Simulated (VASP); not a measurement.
# InP (F-43m) in VASP: further runs

InP is run at these levels: PBE; tasks: single point.

Program: VASP 6.6.1. These are calculated values, not measurements. Logs are shortened: lines on timing, memory, paths and dates and some standing lists are left out, and cuts for length are marked.

## (1) The cell of the first run

The structure is cubic, space group F-43m (No. 216). Conventional cell: a = 5.934 Å, b = 5.934 Å, c = 5.934 Å, α = 90.00°, β = 90.00°, γ = 90.00°. Within 3.4 Å of In (site symmetry -43m) lie 4 P at 2.57 Å. Within 3.4 Å of P (site symmetry -43m) lie 4 In at 2.57 Å.

## (2) Single point, PBE

File INCAR:

```
SYSTEM = InP
ALGO = Normal
EDIFF = 1E-6
ENCUT = 500
GGA = PE
GGA_COMPAT = .FALSE.
ISIF = 2
ISMEAR = 0
LASPH = .TRUE.
LCHARG = .FALSE.
LREAL = .FALSE.
LWAVE = .FALSE.
NBANDS = 16
NELM = 120
PREC = Accurate
SIGMA = 0.05
```

File KPOINTS:

```
k-points
0
G
  6 6 6
  0 0 0
```

File POSCAR:

```
InP
1.0
    0.0000000000      2.9669571886      2.9669571886
    2.9669571886      0.0000000000      2.9669571886
    2.9669571886      2.9669571886      0.0000000000
In P
1 1
Direct
    0.0000000000      0.0000000000      0.0000000000
    0.2500000000      0.2500000000      0.2500000000
```

Potentials or basis: VASP PAW PBE potentials, release 64 (In_d, P).

On the command line:

```sh
> cat potpaw_PBE.64/In_d/POTCAR potpaw_PBE.64/P/POTCAR > POTCAR
> mpirun -np 1 vasp_std > vasp.out
```

OUTCAR:

```text
SYSTEM = InP
   EDIFF = 1E-6
   ENCUT = 500
   GGA = PE
   ISIF = 2
   ISMEAR = 0
   LASPH = .TRUE.
   LREAL = .FALSE.
   NELM = 120
   PREC = Accurate

 ion  position               nearest neighbor table
   1  0.000  0.000  0.000-   2 2.57   2 2.57   2 2.57   2 2.57
   2  0.250  0.250  0.250-   1 2.57   1 2.57   1 2.57   1 2.57

  LATTYP: Found a face centered cubic cell.
 ALAT       =     5.9339143772

  Lattice vectors:

 A1 = (   0.0000000000,   2.9669571886,   2.9669571886)
 A2 = (   2.9669571886,   0.0000000000,   2.9669571886)
 A3 = (   2.9669571886,   2.9669571886,   0.0000000000)

Analysis of symmetry for initial positions (statically):
=====================================================================
 Subroutine PRICEL returns:
 Original cell was already a primitive cell.

 Routine SETGRP: Setting up the symmetry group for a
 face centered cubic supercell.

 Subroutine GETGRP returns: Found 24 space group operations
 (whereof 24 operations were pure point group operations)
 out of a pool of 48 trial point group operations.

The static configuration has the point symmetry T_d .

Analysis of symmetry for dynamics (positions and initial velocities):
=====================================================================
 Subroutine PRICEL returns:
 Original cell was already a primitive cell.

 Routine SETGRP: Setting up the symmetry group for a
 face centered cubic supercell.

 Subroutine GETGRP returns: Found 24 space group operations
 (whereof 24 operations were pure point group operations)
 out of a pool of 48 trial point group operations.

The dynamic configuration has the point symmetry T_d .

 Subroutine INISYM returns: Found 24 space group operations
 (whereof 24 operations are pure point group operations),
 and found     1 'primitive' translations

----------------------------------------------------------------------------------------

                                     Primitive cell

  volume of cell :      52.2353

  direct lattice vectors                    reciprocal lattice vectors
     0.000000000  2.966957189  2.966957189    -0.168522823  0.168522823  0.168522823
     2.966957189  0.000000000  2.966957189     0.168522823 -0.168522823  0.168522823
     2.966957189  2.966957189  0.000000000     0.168522823  0.168522823 -0.168522823

  length of vectors
     4.195911095  4.195911095  4.195911095     0.291890091  0.291890091  0.291890091

  position of ions in fractional coordinates (direct lattice)
     0.000000000  0.000000000  0.000000000
     0.250000000  0.250000000  0.250000000

  ion indices of the primitive-cell ions
   primitive index   ion index
                 1           1
                 2           2

----------------------------------------------------------------------------------------

 KPOINTS: k-points

Automatic generation of k-mesh.
 Grid dimensions read from file:
 generate k-points for:    6    6    6

 Generating k-lattice:

  Cartesian coordinates                     Fractional coordinates (reciprocal lattice)
    -0.028087137  0.028087137  0.028087137     0.166666667  0.000000000  0.000000000
     0.028087137 -0.028087137  0.028087137     0.000000000  0.166666667  0.000000000
     0.028087137  0.028087137 -0.028087137     0.000000000  0.000000000  0.166666667

  Length of vectors
     0.048648349  0.048648349  0.048648349

  Shift w.r.t. Gamma in fractional coordinates (k-lattice)
     0.000000000  0.000000000  0.000000000

 Subroutine IBZKPT returns following result:
 ===========================================

 Found     16 irreducible k-points:

 Following reciprocal coordinates:
            Coordinates               Weight
  0.000000  0.000000  0.000000      1.000000
  0.166667  0.000000  0.000000      8.000000
  0.333333  0.000000  0.000000      8.000000
  0.500000  0.000000  0.000000      4.000000
  0.166667  0.166667  0.000000      6.000000
  0.333333  0.166667  0.000000     24.000000
[... 8 lines left out ...]
 -0.333333  0.333333  0.166667     24.000000
 -0.333333  0.500000  0.166667     12.000000
   k-points           NKPTS =     16   k-points in BZ     NKDIM =     16   number of bands    NBANDS=     16
   number of dos      NEDOS =    301   number of ions     NIONS =      2
   total plane-waves  NPLWV =  32768
   dimension x,y,z NGX =    32 NGY =   32 NGZ =   32
   dimension x,y,z NGXF=    64 NGYF=   64 NGZF=   64
   ions per type =               1   1
   NGX,Y,Z   is equivalent  to a cutoff of  12.68, 12.68, 12.68 a.u.
   NGXF,Y,Z  is equivalent  to a cutoff of  25.36, 25.36, 25.36 a.u.
 SYSTEM =  InP
   PREC   = accura    normal or accurate (medium, high low for compatibility)
   ISTART =      0    job   : 0-new  1-cont  2-samecut
   ICHARG =      2    charge: 1-file 2-atom 10-const
   ISPIN  =      1    spin polarized calculation?
   LNONCOLLINEAR =      F non collinear calculations
   LSORBIT =      F    spin-orbit coupling
   LASPH  =      T    aspherical Exc in radial PAW
   ENCUT  =  500.0 eV  36.75 Ry    6.06 a.u.   7.65  7.65  7.65*2*pi/ulx,y,z
   NELM   =    120;   NELMIN=  2; NELMDL= -5     # of ELM steps
   EDIFF  = 0.1E-05   stopping-criterion for ELM
   LREAL  =      F    real-space projection
   EDIFFG = 0.1E-04   stopping-criterion for IOM
   NSW    =      0    number of steps for IOM
   IBRION =     -1    ionic relax: 0-MD 1-quasi-New 2-CG
   NFREE  =      0    steps in history (QN), initial steepest desc. (CG)
   ISIF   =      2    stress and relaxation
   ISYM   =      2    0-nonsym 1-usesym 2-fastsym
   POTIM  = 0.5000    time-step for ionic-motion
   TEBEG  =    0.0;   TEEND  =   0.0 temperature during run
   PSTRESS=    0.0 pullay stress
   NELECT =      18.0000    total number of electrons
   NUPDOWN=      -1.0000    fix difference up-down
   EMIN   =  10.00;   EMAX   =-10.00  energy-range for DOS
   EFERMI =   0.00;   METHOD = LEGACY
   ISMEAR =     0;   SIGMA  =   0.05  broadening in eV -4-tet -1-fermi 0-gaus
   EFERMI_NEDOS =   21; number of points for ismear=-14 and -15
   IALGO  =     38    algorithm
   IMIX   =      4    mixing-type and parameters
     AMIX     =   0.40;   BMIX     =  1.00
     AMIX_MAG =   1.60;   BMIX_MAG =  1.00
  volume/ion in A,a.u.               =      26.12       176.25
  Fermi-wavevector in a.u.,A,eV,Ry     =   1.147742  2.168918 17.923123  1.317312
  Thomas-Fermi vector in A             =   2.284421
   LORBIT       =      0    0 simple, 1 ext, 2 COOP (PROOUT), +10 PAW based schemes
   GGA     = PE    functional components
   LHFCALC =     F    Hartree Fock is set to
   AEXX    =    0.0000 exact exchange contribution
   IVDW    =     0    specifies the selected vdW correction
   LEPSILON=     F    determine dielectric tensor
   LRPA    =     F    only Hartree local field effects (RPA)
 non-spin polarized calculation
 Gauss-broadening in eV      SIGMA  =   0.05
  energy-cutoff  :      500.00
  volume of cell :       52.24
 maximum number of plane-waves:      1363
 NGX is ok and might be reduce to    32

 number of electron      18.0000007 magnetization

 Free energy of the ion-electron system (eV)
  ---------------------------------------------------
  ext. energy  EPLUGINS =         0.00000000
  ---------------------------------------------------
  free energy    TOTEN  =        -8.39393972 eV

  energy without entropy =       -8.39393972  energy(sigma->0) =       -8.39393972

 E-fermi :   5.0219     XC(G=0):  -9.1169

 val. band max:        4.7976278687   @ k =   0.0000   0.0000   0.0000
 cond. band min:       5.3048042784   @ k =   0.0000   0.0000   0.0000
 fundamental gap:      0.5071764097
 Fermi energy:         5.0218582500

 k-point     1 :       0.0000    0.0000    0.0000
  band No.  band energies     occupation
      1      -9.3272      2.00000
      2      -9.3272      2.00000
      3      -9.3272      2.00000
      4      -9.1932      2.00000
      5      -9.1932      2.00000
      6      -6.4728      2.00000
[... 8 lines left out ...]
     15      14.1840      0.00000
     16      14.1840      0.00000

 k-point     2 :       0.1667    0.0000    0.0000
  band No.  band energies     occupation
      1      -9.3542      2.00000
      2      -9.3162      2.00000
      3      -9.3162      2.00000
      4      -9.1927      2.00000
      5      -9.1927      2.00000
      6      -6.1780      2.00000
[... 8 lines left out ...]
     15      13.3832      0.00000
     16      14.1523      0.00000

 k-point     3 :       0.3333    0.0000    0.0000
  band No.  band energies     occupation
      1      -9.4050      2.00000
      2      -9.2988      2.00000
      3      -9.2988      2.00000
      4      -9.1870      2.00000
      5      -9.1870      2.00000
      6      -5.4211      2.00000
[... 8 lines left out ...]
     15      13.8383      0.00000
     16      13.8383      0.00000

 k-point     4 :       0.5000    0.0000    0.0000
  band No.  band energies     occupation
      1      -9.4292      2.00000
      2      -9.2929      2.00000
      3      -9.2929      2.00000
      4      -9.1812      2.00000
      5      -9.1812      2.00000
      6      -4.8676      2.00000
[... 8 lines left out ...]
     15      15.3475      0.00000
     16      15.3475      0.00000
[... 172 lines left out ...]
 k-point    14 :       0.5000    0.3333    0.1667
  band No.  band energies     occupation
      1      -9.4419      2.00000
      2      -9.2793      2.00000
      3      -9.2630      2.00000
      4      -9.2097      2.00000
      5      -9.1770      2.00000
      6      -4.8324      2.00000
[... 8 lines left out ...]
     15      15.7249      0.00000
     16      16.3790      0.00000

 k-point    15 :      -0.3333    0.3333    0.1667
  band No.  band energies     occupation
      1      -9.4504      2.00000
      2      -9.2798      2.00000
      3      -9.2535      2.00000
      4      -9.2049      2.00000
      5      -9.1812      2.00000
      6      -4.3937      2.00000
[... 8 lines left out ...]
     15      15.7398      0.00000
     16      16.2046      0.00000

 k-point    16 :      -0.3333    0.5000    0.1667
  band No.  band energies     occupation
      1      -9.4680      2.00000
      2      -9.2637      2.00000
      3      -9.2419      2.00000
      4      -9.2176      2.00000
      5      -9.1738      2.00000
      6      -4.2050      2.00000
[... 8 lines left out ...]
     15      15.9157      0.00000
     16      16.5927      0.00000

------------------------ aborting loop because EDIFF is reached ----------------------------------------

  FORCE on cell =-STRESS in cart. coord.  units (eV):
  Direction    XX          YY          ZZ          XY          YZ          ZX
  --------------------------------------------------------------------------------------
  -------------------------------------------------------------------------------------
  Total        0.2369097      0.2369097      0.2369097      0.0000000      0.0000000      0.0000000
  in kB        7.2665725      7.2665725      7.2665725      0.0000000      0.0000000      0.0000000
  external PRESSURE =       7.2665725 kB  Pullay stress =       0.0000000 kB

 VOLUME and BASIS-vectors are now :
 -----------------------------------------------------------------------------
  energy-cutoff  :      500.00
  volume of cell :       52.24
      direct lattice vectors                 reciprocal lattice vectors
     0.000000000  2.966957189  2.966957189    -0.168522823  0.168522823  0.168522823
     2.966957189  0.000000000  2.966957189     0.168522823 -0.168522823  0.168522823
     2.966957189  2.966957189  0.000000000     0.168522823  0.168522823 -0.168522823

 POSITION                                       TOTAL-FORCE (eV/Angst)
 -----------------------------------------------------------------------------------
      0.00000      0.00000      0.00000         0.000000      0.000000      0.000000
      1.48348      1.48348      1.48348        -0.000000     -0.000000     -0.000000
 -----------------------------------------------------------------------------------
    total drift:                               -0.000000     -0.000000     -0.000000

  FREE ENERGIE OF THE ION-ELECTRON SYSTEM (eV)
  ---------------------------------------------------
  free  energy   TOTEN  =        -8.3939397182 eV

  energy  without entropy=       -8.3939397182  energy(sigma->0) =       -8.39393972
```

It took 12 s on 1 thread of Intel Xeon 8481C, shared host; peak memory 0.18 GiB.

Results:

- Free energy: -8.3939 eV
- Pressure: 0.7 GPa
- Band gap on the k mesh: 0.51 eV

Levels at points of the mesh, in eV from the valence-band top:
| k point | band 5 | band 6 | band 7 | band 8 | band 9 | band 10 | band 11 | band 12 | band 13 | band 14 |
| --- | --- | --- | --- | --- | --- | --- | --- | --- | --- | --- |
| (0.00, 0.00, 0.00) | -13.99 | -11.27 | 0.00 | 0.00 | 0.00 | 0.51 | 4.09 | 4.09 | 4.09 | 8.41 |
| (0.50, 0.00, 0.00) | -13.98 | -9.67 | -5.54 | -0.92 | -0.92 | 1.41 | 4.80 | 4.80 | 7.02 | 9.31 |
| (0.50, 0.50, 0.00) | -13.96 | -9.05 | -5.60 | -2.20 | -2.20 | 1.82 | 2.26 | 8.99 | 9.34 | 9.34 |

Caveat: semilocal functionals underestimate gaps, and a narrow one can read as zero; spin-orbit coupling is left out, which moves the levels of the heavy elements.

## (3) Single point, PBE

This run uses another cell than the first one, of 25.75 Å³/atom.

File INCAR:

```
SYSTEM = InP
PREC = Accurate
ENCUT = 500
EDIFF = 1E-6
ISMEAR = 0
SIGMA = 0.05
LREAL = .FALSE.
LASPH = .TRUE.
NELM = 120
ALGO = Normal
ISIF = 2
LWAVE = .FALSE.
LCHARG = .FALSE.
GGA = PE
NBANDS = 16
GGA_COMPAT = .FALSE.
```

File KPOINTS:

```
regular mesh
0
G
  6 6 6
  0 0 0
```

File POSCAR:

```
InP
1.0
    0.0000000000      2.9531466269      2.9531466269
    2.9531466269      0.0000000000      2.9531466269
    2.9531466269      2.9531466269      0.0000000000
In P
1 1
Direct
    0.0000000000      0.0000000000      0.0000000000
    0.2500000000      0.2500000000      0.2500000000
```

Potentials or basis: VASP PAW PBE potentials, release 64 (In_d, P).

On the command line:

```sh
> cat potpaw_PBE.64/In_d/POTCAR potpaw_PBE.64/P/POTCAR > POTCAR
> mpirun -np 1 vasp_std > vasp.out
```

Run time: 9.7 s. Hardware: 1 thread of Intel Xeon 8481C, shared host; peak memory 0.17 GiB.

It converged, with:

```
Free energy            : -8.3884 eV
Pressure               : 1.6 GPa
Band gap on the k mesh : 0.58 eV
```

Levels at points of the mesh, in eV from the valence-band top:
| k point | band 7 | band 8 | band 9 | band 10 | band 11 | band 12 |
| --- | --- | --- | --- | --- | --- | --- |
| (0.00, 0.00, 0.00) | 0.00 | 0.00 | 0.00 | 0.58 | 4.09 | 4.09 |
| (0.50, 0.00, 0.00) | -5.61 | -0.94 | -0.94 | 1.44 | 4.80 | 4.80 |
| (0.50, 0.50, 0.00) | -5.65 | -2.24 | -2.24 | 1.80 | 2.27 | 9.07 |

Caveat: semilocal functionals underestimate gaps, and a narrow one can read as zero; spin-orbit coupling is left out, which moves the levels of the heavy elements.
